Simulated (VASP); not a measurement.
**FeO2: single point with PBE**

FeO2:

```
Fe O
1.0
     3.50046    0.00000    0.00000
    -1.75023    3.03149    0.00000
     0.00000    0.00000    2.60861
Fe O
1 2
Direct
  0.00000 0.00000 0.00000
  0.33333 0.66667 0.50000
  0.66667 0.33333 0.50000
```

```
Program             : VASP 6.6.1
Task                : single point
Functional          : PBE
Potentials or basis : VASP PAW PBE potentials, release 64 (Fe, O)
Cutoff              : 520 eV
k mesh              : 6 × 6 × 8
Occupations         : gaussian, width 0.1 eV
Spin                : collinear spin, ferromagnetic start
Starting moments    : [3.89, 0.0, 0.0] μB
```

```
Pressure                                              : -0.2 GPa
Net moment                                            : 4.10 μB per cell
Site moments                                          : Fe +3.60; O +0.20 μB
Valence electrons inside the program's atomic spheres : Fe 6.47; O 4.81
```

Levels at points of the mesh, in eV from the Fermi level:
Spin up:
| k point | band 10 | band 11 | band 12 | band 13 | band 14 | band 15 |
| --- | --- | --- | --- | --- | --- | --- |
| (0.00, 0.00, 0.00) | -1.92 | -1.37 | -1.37 | 0.00 | 2.35 | 13.35 |
| (0.50, 0.00, 0.00) | -0.88 | -0.72 | -0.66 | 1.18 | 5.72 | 8.96 |
| (0.00, 0.00, 0.50) | -2.15 | -1.62 | 0.81 | 0.81 | 6.68 | 9.87 |
| (0.50, 0.00, 0.50) | -1.94 | -1.31 | 0.03 | 0.93 | 6.96 | 8.23 |
Spin down:
```tsv
k point	band 6	band 7	band 8	band 9	band 10	band 11
(0.00, 0.00, 0.00)	-1.72	-1.10	-1.10	0.67	1.08	1.08
(0.50, 0.00, 0.00)	-1.02	-0.65	-0.44	-0.25	0.48	1.03
(0.00, 0.00, 0.50)	-2.41	-2.41	-1.57	0.10	0.10	1.56
(0.50, 0.00, 0.50)	-4.25	-0.80	0.63	0.99	1.19	1.25
```

Run time: 67 s on 1 thread of Intel(R) Xeon(R) Platinum 8375C CPU @ 2.90GHz (Ice Lake) (shared host), peak memory 0.17 GiB.

Caveat: a cell with one magnetic atom can't hold antiferromagnetic order, which such compounds often take; semilocal functionals often make such compounds metallic where correlation or magnetic order opens a gap, which also shifts bond lengths. With open d or f shells a metallic result of PBE can be an artefact of self-interaction; +U or a hybrid may open a gap.
